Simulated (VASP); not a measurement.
# TePtS in VASP: notebook

TePtS is run at these levels: r2SCAN, PBE; tasks: single point.

Everything below comes from runs of VASP 6.6.1. Logs are shortened: lines on timing, memory, paths and dates and some standing lists are left out, and cuts for length are marked.

## (1) The cell of the first run

The cell holds a slab with vacuum, 3 atoms: a = 3.585 Å, b = 3.585 Å, c = 30.106 Å, α = 90.00°, β = 90.00°, γ = 120.00°.

## (2) Single point, r2SCAN (strain -5.0%)

Contents of POSCAR:

```
TePtS
1.0
    3.5847196444      0.0000000000      0.0000000000
   -1.7923598222      3.1044582775      0.0000000000
    0.0000000000      0.0000000000     30.1057745008
Pt S Te
1 1 1
Direct
    0.0000000000      0.0000000000      0.3021588931
    0.3333333333      0.6666666667      0.3448301985
    0.6666666667      0.3333333333      0.2498488224
```

Contents of INCAR.step1:

```
SYSTEM = TePtS
PREC = Accurate
ENCUT = 520
ISMEAR = 0
SIGMA = 0.01
LREAL = .False.
LASPH = .True.
NELM = 100
LDIPOL = .True.
IDIPOL = 3
DIPOL = 0.5 0.5 0.299
NBANDS = 18
GGA = PE
ALGO = Normal
EDIFF = 1E-4
LWAVE = .True.
LCHARG = .False.
```

Contents of INCAR.step2:

```
SYSTEM = TePtS
PREC = Accurate
ENCUT = 520
EDIFF = 1E-7
ISMEAR = 0
SIGMA = 0.01
LREAL = .False.
LASPH = .True.
NELM = 100
ALGO = Normal
ISIF = 2
LWAVE = .False.
LCHARG = .False.
LDIPOL = .True.
IDIPOL = 3
DIPOL = 0.5 0.5 0.299
METAGGA = R2SCAN
LMIXTAU = .True.
NBANDS = 18
ISTART = 1
```

Contents of KPOINTS:

```
regular mesh
0
Gamma
  12 12 1
  0 0 0
```

Potentials or basis: VASP PAW PBE potentials, release 64 (Pt, S, Te).

On the command line:

```console
cat potpaw_PBE.64/Pt/POTCAR potpaw_PBE.64/S/POTCAR potpaw_PBE.64/Te/POTCAR > POTCAR
cp INCAR.step1 INCAR
mpirun -np 1 vasp_std > vasp.out
cp INCAR.step2 INCAR
mpirun -np 1 vasp_std > vasp.out
```

OUTCAR:

```text
SYSTEM = TePtS
   PREC = Accurate
   ENCUT = 520
   EDIFF = 1E-7
   ISMEAR = 0
   LREAL = .False.
   LASPH = .True.
   NELM = 100
   ISIF = 2
   METAGGA = R2SCAN
   ISTART = 1

 ion  position               nearest neighbor table
   1  0.000  0.000  0.302-   2 2.44   2 2.44   2 2.44   3 2.60   3 2.60   3 2.60
   2  0.333  0.667  0.345-   1 2.44   1 2.44   1 2.44
   3  0.667  0.333  0.250-   1 2.60   1 2.60   1 2.60

  LATTYP: Found a hexagonal cell.
 ALAT       =     3.5847196444
 C/A-ratio  =     8.3983623511

  Lattice vectors:

 A1 = (   3.5847196444,   0.0000000000,   0.0000000000)
 A2 = (  -1.7923598222,   3.1044582775,   0.0000000000)
 A3 = (   0.0000000000,   0.0000000000,  30.1057745008)

Analysis of symmetry for initial positions (statically):
=====================================================================
 Subroutine PRICEL returns:
 Original cell was already a primitive cell.

 Routine SETGRP: Setting up the symmetry group for a
 hexagonal supercell.

 Subroutine GETGRP returns: Found  6 space group operations
 (whereof  6 operations were pure point group operations)
 out of a pool of 24 trial point group operations.

The static configuration has the point symmetry C_3v.

Analysis of symmetry for dynamics (positions and initial velocities):
=====================================================================
 Subroutine PRICEL returns:
 Original cell was already a primitive cell.

 Routine SETGRP: Setting up the symmetry group for a
 hexagonal supercell.

 Subroutine GETGRP returns: Found  6 space group operations
 (whereof  6 operations were pure point group operations)
 out of a pool of 24 trial point group operations.

The dynamic configuration has the point symmetry C_3v.

 Subroutine INISYM returns: Found  6 space group operations
 (whereof  6 operations are pure point group operations),
 and found     1 'primitive' translations

----------------------------------------------------------------------------------------

                                     Primitive cell

  volume of cell :     335.0355

  direct lattice vectors                    reciprocal lattice vectors
     3.584719644  0.000000000  0.000000000     0.278961843  0.161058695  0.000000000
    -1.792359822  3.104458278  0.000000000     0.000000000  0.322117391  0.000000000
     0.000000000  0.000000000 30.105774501     0.000000000  0.000000000  0.033216219

  length of vectors
     3.584719644  3.584719644 30.105774501     0.322117391  0.322117391  0.033216219
[... 83 lines left out ...]
   ISIF   =      2    stress and relaxation
   ISYM   =      2    0-nonsym 1-usesym 2-fastsym
   POTIM  = 0.5000    time-step for ionic-motion
   TEBEG  =    0.0;   TEEND  =   0.0 temperature during run
   PSTRESS=    0.0 pullay stress
   NELECT =      22.0000    total number of electrons
   NUPDOWN=      -1.0000    fix difference up-down
   EMIN   =  10.00;   EMAX   =-10.00  energy-range for DOS
   EFERMI =   0.00;   METHOD = LEGACY
   ISMEAR =     0;   SIGMA  =   0.01  broadening in eV -4-tet -1-fermi 0-gaus
   EFERMI_NEDOS =   21; number of points for ismear=-14 and -15
   IALGO  =     38    algorithm
   IMIX   =      4    mixing-type and parameters
     AMIX     =   0.40;   BMIX     =  1.00
     AMIX_MAG =   1.60;   BMIX_MAG =  1.00
  volume/ion in A,a.u.               =     111.68       753.64
  Fermi-wavevector in a.u.,A,eV,Ry     =   0.660469  1.248105  5.935115  0.436219
  Thomas-Fermi vector in A             =   1.732926
   LORBIT       =      0    0 simple, 1 ext, 2 COOP (PROOUT), +10 PAW based schemes
   METAGGA = R2SCAN    functional components
   LHFCALC =     F    Hartree Fock is set to
   AEXX    =    0.0000 exact exchange contribution
   IVDW    =     0    specifies the selected vdW correction
   LEPSILON=     F    determine dielectric tensor
   LRPA    =     F    only Hartree local field effects (RPA)
 non-spin polarized calculation
 Gauss-broadening in eV      SIGMA  =   0.01
  energy-cutoff  :      520.00
  volume of cell :      335.04
 maximum number of plane-waves:      9089
 NGX is ok and might be reduce to    28
   NGX = 13   NGY = 13   NGZ =111

 number of electron      21.9999999 magnetization

 dipolmoment           0.000000      0.000000      0.099585 electrons x Angstroem

 Free energy of the ion-electron system (eV)
  ---------------------------------------------------
  ext. energy  EPLUGINS =         0.00000000
  ---------------------------------------------------
  free energy    TOTEN  =       -85.70940237 eV

  energy without entropy =      -85.70940237  energy(sigma->0) =      -85.70940237

 E-fermi :  -2.7993     XC(G=0):  -2.4218

 val. band max:       -2.8734756263   @ k =   0.0000   0.0000   0.0000
 cond. band min:      -2.3048414362   @ k =   0.3333   0.3333   0.0000
 fundamental gap:      0.5686341901
 Fermi energy:        -2.7993442340

 k-point     1 :       0.0000    0.0000    0.0000
  band No.  band energies     occupation
      1     -17.5392      2.00000
      2     -15.6136      2.00000
      3      -9.1239      2.00000
      4      -8.6159      2.00000
      5      -8.6159      2.00000
      6      -6.6250      2.00000
[... 376 lines left out ...]
      5      -8.5147      2.00000
      6      -7.1736      2.00000
[... 10 lines left out ...]
     17       5.9065      0.00000
     18       6.7339      0.00000

------------------------ aborting loop because EDIFF is reached ----------------------------------------

 vacuum level on the upper side and lower side of the slab       (xc-potential included)         0.789        -0.803

  FORCE on cell =-STRESS in cart. coord.  units (eV):
  Direction    XX          YY          ZZ          XY          YZ          ZX
  --------------------------------------------------------------------------------------
  -------------------------------------------------------------------------------------
  Total        3.6133324      3.6133324     -0.0549442      0.0000000      0.0000000      0.0000000
  in kB       17.2793607     17.2793607     -0.2627493      0.0000000      0.0000000      0.0000000
  external PRESSURE =      11.4319907 kB  Pullay stress =       0.0000000 kB

 VOLUME and BASIS-vectors are now :
 -----------------------------------------------------------------------------
  energy-cutoff  :      520.00
  volume of cell :      335.04
      direct lattice vectors                 reciprocal lattice vectors
     3.584719644  0.000000000  0.000000000     0.278961843  0.161058695  0.000000000
    -1.792359822  3.104458278  0.000000000     0.000000000  0.322117391  0.000000000
     0.000000000  0.000000000 30.105774501     0.000000000  0.000000000  0.033216219

 POSITION                                       TOTAL-FORCE (eV/Angst)
 -----------------------------------------------------------------------------------
      0.00000      0.00000      9.09673         0.000000      0.000000     -0.001443
     -0.00000      2.06964     10.38138        -0.000000     -0.000000     -0.012376
      1.79236      1.03482      7.52189         0.000000      0.000000      0.013819
 -----------------------------------------------------------------------------------
    total drift:                                0.000001     -0.000001     -0.000235

  FREE ENERGIE OF THE ION-ELECTRON SYSTEM (eV)
  ---------------------------------------------------
  free  energy   TOTEN  =       -85.7094023727 eV

  energy  without entropy=      -85.7094023727  energy(sigma->0) =      -85.70940237

 vacuum level on the upper side and lower side of the slab         3.219         1.598
```

OUTCAR.step1:

```text
SYSTEM = TePtS
   PREC = Accurate
   ENCUT = 520
   ISMEAR = 0
   LREAL = .False.
   LASPH = .True.
   NELM = 100
[... 621 lines left out ...]
     -0.00000      2.06964     10.38138         0.000000     -0.000000      0.072421
      1.79236      1.03482      7.52189        -0.000000      0.000000     -0.333422
 -----------------------------------------------------------------------------------
    total drift:                                0.000000     -0.000000      0.004369

  FREE ENERGIE OF THE ION-ELECTRON SYSTEM (eV)
  ---------------------------------------------------
  free  energy   TOTEN  =       -13.9658079136 eV

  energy  without entropy=      -13.9658079136  energy(sigma->0) =      -13.96580791

 vacuum level on the upper side and lower side of the slab         2.832         1.280
```

OSZICAR.step1:

```text
N       E                     dE             d eps       ncg     rms          rms(c)
DAV:   1     0.166907253976E+03    0.16691E+03   -0.68116E+03   684   0.856E+02
DAV:   2     0.286449239448E+01   -0.16404E+03   -0.15366E+03  1100   0.155E+02
DAV:   3    -0.146518285378E+02   -0.17516E+02   -0.17390E+02   866   0.622E+01
DAV:   4    -0.150011240226E+02   -0.34930E+00   -0.34894E+00   970   0.103E+01
DAV:   5    -0.150073937623E+02   -0.62697E-02   -0.62696E-02  1044   0.133E+00    0.156E+01
DAV:   6    -0.141323446605E+02    0.87505E+00   -0.52130E+00   900   0.195E+01    0.958E+00
DAV:   7    -0.141576757099E+02   -0.25331E-01   -0.44714E+00   816   0.113E+01    0.384E+00
DAV:   8    -0.140008581630E+02    0.15682E+00   -0.19920E+00   844   0.631E+00    0.118E+00
DAV:   9    -0.139647406549E+02    0.36118E-01   -0.32885E-01   850   0.289E+00    0.507E-01
DAV:  10    -0.139658874996E+02   -0.11468E-02   -0.21064E-02   878   0.825E-01    0.256E-01
DAV:  11    -0.139657169772E+02    0.17052E-03   -0.18478E-03   964   0.237E-01    0.162E-01
DAV:  12    -0.139658302391E+02   -0.11326E-03   -0.63219E-04   836   0.120E-01    0.484E-02
DAV:  13    -0.139658079136E+02    0.22325E-04   -0.35233E-04   750   0.786E-02
   1 F= -.13965808E+02 E0= -.13965808E+02  d E =-.677720E-13
```

Wall time 31 min (1 thread of Intel Xeon 8259CL, shared host); peak memory 0.55 GiB.

Results:

- Free energy: -85.7094 eV
- Largest force: 0.014 eV/Å
- Band gap on the k mesh: 0.57 eV (least direct gap 1.56 eV)

Forces in eV/Å, atoms in the order of the input:
```
Pt   0.000  0.000 -0.001
S    0.000  0.000 -0.012
Te   0.000  0.000  0.014
```

Levels at points of the mesh, in eV from the valence-band top:
| k point | band 8 | band 9 | band 10 | band 11 | band 12 | band 13 | band 14 | band 15 |
| --- | --- | --- | --- | --- | --- | --- | --- | --- |
| (0.00, 0.00, 0.00) | -2.77 | -1.14 | 0.00 | 0.00 | 3.07 | 3.07 | 4.09 | 4.77 |
| (0.50, 0.00, 0.00) | -3.02 | -2.55 | -2.09 | -1.93 | 2.03 | 2.41 | 4.05 | 5.76 |

Caveat: the cell differs from its parent crystal (strain -5.0%); the PAW data sets were made with another functional, which shifts forces and pressure a little; spin-orbit coupling is left out, which moves the levels of the heavy elements.

(Part 1 of 2 ends here.)
